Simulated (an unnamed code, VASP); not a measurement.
## ZrC in VASP and in the unnamed code

The input POSCAR:

```
ZrC
1.0
    0.0000000000      2.3650000000      2.3650000000
    2.3650000000      0.0000000000      2.3650000000
    2.3650000000      2.3650000000      0.0000000000
Zr C
1 1
Direct
    0.4850000000      0.4850000000      0.5150000000
    0.0150000000      0.0150000000     -0.0150000000
```

File INCAR.step1:

```
PREC = Accurate
ENCUT = 520
ISMEAR = -1
SIGMA = 0.05
LREAL = False
LASPH = True
NELM = 100
NBANDS = 15
GGA = PE
ALGO = Normal
EDIFF = 1E-4
LWAVE = True
LCHARG = False
```

The input INCAR.step2:

```
PREC = Accurate
ENCUT = 520
EDIFF = 1E-8
ISMEAR = -1
SIGMA = 0.05
LREAL = False
LASPH = True
NELM = 100
ALGO = Normal
ISIF = 2
LWAVE = False
LCHARG = False
METAGGA = R2SCAN
LMIXTAU = True
LEFG = True
NBANDS = 15
ISTART = 1
```

The input KPOINTS:

```
Automatic mesh
0
Gamma
  11 11 11
```

Input for the unnamed code:

```yaml
crystal:
  lattice:
    - [0.0, 2.365, 2.365]
    - [2.365, 0.0, 2.365]
    - [2.365, 2.365, 0.0]
  atoms:
    - { symbol: Zr, position: [0.485, 0.485, 0.515] }
    - { symbol: C, position: [0.015, 0.015, -0.015] }
kpoints:
  mp_grid: { grid: [11, 11, 11] }
scf:
  occupations: { method: fermi_dirac, width: 0.05 }
  initial_density: { chi_scale: 0.3 }
  eigensolver: { kind: davidson }
hamiltonian:
  xc: r2scan
  pseudopotentials: { kind: paw }
output:
  forces: true
  stress: true
  eigenvalues: true
  efg: { contact_densities: true }
  populations: true
basis:
  ecutwfc: "800 eV"
  precision: f64
```

Alike in both runs: task electric field gradients; functional r2SCAN; k mesh 11 × 11 × 11; occupations fermi-dirac, width 0.05 eV; no spin polarisation.

```csv
,VASP,unnamed code
version,VASP 6.6.1,unnamed code
potentials or method,"VASP PAW PBE potentials, release 64 (Zr_sv, C)","PAW with the unnamed code's default frozen-core files, scalar-relativistic"
plane-wave cutoff (eV),520,800
valence electrons in the cell,16,16
```

```csv
,VASP,unnamed code,unnamed code less VASP
gap on the k mesh at the Fermi level (eV),none,none,-
pressure (GPa),-0.9,-1.2,-0.22
"traceless stress, the component that is largest in VASP (GPa)",3.36,3.31,-0.043
rms of the force components (eV/Å),0.498,0.495,-0.0039
```

VASP's potentials were made for PBE, not for r2SCAN. Atom by atom the forces differ by 0.004 eV/Å (rms over components). A gap of «none» marks a metal or a gap that the smearing closes.

Run times:

|  | VASP | unnamed code |
| --- | --- | --- |
| wall time | not given | 8.5 s |
| run on | 1 core | 1 thread |
| processor | Intel Xeon Platinum 8375C (Ice Lake) | AMD EPYC 9R45 (Zen 5) |
| launch command | `mpirun -np 1 vasp_std > vasp.out` | `dft run input.yaml --threads 1 --pin off --max-ram 2048MiB --backend cpu --events-out ev --progress --plain --runs-dir out` |

Each run was timed once on a host shared with other jobs, which can slow it. A time includes anything else that the run computed. The unnamed code was a development build. These times show the scale of the cost.
